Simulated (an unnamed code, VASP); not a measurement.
**One calculation of Zn, two programs**

```
Zn
1.0
     2.01836    1.16530    6.65030
    -2.01836    1.16530    6.65030
     0.00000   -2.33061    6.65030
Zn
1
Direct
  0.49913 0.49913 0.49913
```

Alike in both runs: task single point; functional PBE; k mesh 9 × 9 × 9; occupations gaussian, width 0.1 eV; no spin polarisation.

|  | VASP | unnamed code |
| --- | --- | --- |
| version | VASP 6.6.1 | unnamed code |
| potentials or method | VASP PAW PBE potentials, release 64 (Zn), cutoff 400 eV | scalar-relativistic, plane waves, PAW |
| valence electrons in the cell | 12 | 12 |

|  | VASP | unnamed code | unnamed code less VASP |
| --- | --- | --- | --- |
| gap on the k mesh at the Fermi level (eV) | 2.40 | 2.40 | -0.002 |

How long it took:

- unnamed code: 8.7 s of wall time on 1 thread of an Arm Neoverse V1, started by `dft run input.yaml --threads 1 --pin off --max-ram 2560MiB --backend cpu --events-out ev --progress --plain --runs-dir out`.

Each run was timed once on a shared host, so it is rough. A run may also have computed things that aren't shown. The unnamed code was a development build.
